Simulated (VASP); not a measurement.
Write the native input for VASP 6.6.1 that does the following.

```
Task                   : single point
Functional             : PBE
Potentials or basis    : VASP PAW PBE potentials, release 64 (Ru_pv, V_sv, N)
Cutoff                 : 600 eV
k mesh                 : 5 × 5 × 5
Occupations            : fermi-dirac, width 0.1 eV
Spin                   : no spin polarisation
Dipole correction      : no
Further INCAR settings : ALGO = Normal; EDIFF = 1e-06; NBANDS = 37
```

The structure of V3RuN lies in POSCAR:

```
V3RuN
1.0
    3.9131483848      0.0000000000      0.0000000000
    0.0000000000      3.9131483848      0.0000000000
    0.0000000000      0.0000000000      3.9131483848
Ru V N
1 3 1
Direct
    0.0000000000      0.0000000000      0.0000000000
    0.0000000000      0.5000000000      0.5000000000
    0.5000000000      0.0000000000      0.5000000000
    0.5000000000      0.5000000000      0.0000000000
    0.5000000000      0.5000000000      0.5000000000
```

The input as run:

INCAR

```
PREC     = Accurate       # precision mode
ENCUT    = 600            # plane-wave cutoff, eV
EDIFF    = 1E-6           # SCF threshold, eV
ISMEAR   = -1             # smearing method
SIGMA    = 0.1            # smearing width, eV
LREAL    = F              # projectors in reciprocal space
LASPH    = T              # aspherical terms in the spheres
NELM     = 120            # most SCF steps
ALGO     = Normal         # electronic algorithm
ISIF     = 2              # what is computed and relaxed
LWAVE    = F              # write WAVECAR
LCHARG   = F              # write CHGCAR
GGA      = PE             # functional
NBANDS   = 37             # bands
GGA_COMPAT= F
```

KPOINTS

```
regular mesh
0
Gamma
  5 5 5
```

Potentials or basis: VASP PAW PBE potentials, release 64 (Ru_pv, V_sv, N).

Launch:

```bash
$ cat potpaw_PBE.64/Ru_pv/POTCAR potpaw_PBE.64/V_sv/POTCAR potpaw_PBE.64/N/POTCAR > POTCAR
$ mpirun -np 1 vasp_std > vasp.out
```

Results of the run:

```yaml
Pressure: 0.5 GPa
Band_gap_on_the_k_mesh: zero (bands 29 and 30 overlap by 1.22 eV)
```

Caveat: the run has no spin polarisation.

Wall time 28 s on 1 thread of Intel Xeon 8481C, with other jobs on the host, peak memory 0.18 GiB.
